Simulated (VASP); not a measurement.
**ZnO: electric field gradients with LDA**

ZnO:

```
CELL_PARAMETERS angstrom
3.24940 0.00000 0.00000
-1.62470 2.81406 0.00000
0.00000 0.00000 5.30788
ATOMIC_POSITIONS crystal
Zn 0.33333 0.66667 0.00000
Zn 0.66667 0.33333 0.50000
O 0.33333 0.66667 0.38210
O 0.66667 0.33333 0.88210
```

This cell differs from its parent crystal: zz strain of +2 %.

| Property | Result |
| --- | --- |
| Program | VASP 6.6.1 |
| Task | electric field gradients |
| Functional | LDA |
| Potentials or basis | VASP PAW LDA potentials, release 64 (Zn, O_h) |
| Cutoff | 1000 eV |
| k mesh | 11 × 11 × 6 |
| Occupations | fermi-dirac, width 0.02 eV |
| Spin | no spin polarisation |
| Dipole correction | no |
| Further INCAR settings | ALGO = Normal; EDIFF = 1e-08; NBANDS = 26 |

| Item | Value |
| --- | --- |
| Pressure | -8.3 GPa |
| Largest force | 0.156 eV/Å |
| Band gap on the k mesh | 0.69 eV |
| Largest electric field gradient by atom | Zn +16.6; O -1.2 V/Å² |

Forces in eV/Å, atoms in the order of the input:
```
Zn   0.000  0.000  0.156
Zn   0.000  0.000  0.156
O    0.000  0.000 -0.156
O    0.000  0.000 -0.156
```

Stress tensor (GPa, compression positive):
```
 -7.27   0.00   0.00
  0.00  -7.27   0.00
  0.00   0.00 -10.43
```

Levels at points of the mesh, in eV from the valence-band top:
| k point | band 15 | band 16 | band 17 | band 18 | band 19 | band 20 | band 21 | band 22 |
| --- | --- | --- | --- | --- | --- | --- | --- | --- |
| (0.00, 0.00, 0.00) | -0.73 | -0.13 | 0.00 | 0.00 | 0.69 | 5.04 | 7.85 | 12.69 |
| (0.00, 0.00, 0.50) | -0.36 | -0.36 | -0.36 | -0.36 | 3.31 | 3.31 | 9.66 | 9.66 |

Electric field gradients, principal values (V/Å²):
```tsv
atom	least	middle	greatest (by size)
1 Zn	-8.320	-8.322	16.642
2 Zn	-8.320	-8.322	16.642
3 O	0.583	0.585	-1.168
4 O	0.583	0.585	-1.168
```

Run time: 4.2 min on 1 thread of AMD EPYC 7R13 Processor (Zen 3) (shared host), peak memory 0.3 GiB.

Caveat: the cell differs from its parent crystal (zz strain of +2 %); the cell stands under tension; semilocal functionals underestimate gaps, and a narrow one can read as zero; without QUAD_EFG the Cq values of the log hold for a quadrupole moment of 1 mb, not for the nuclei.
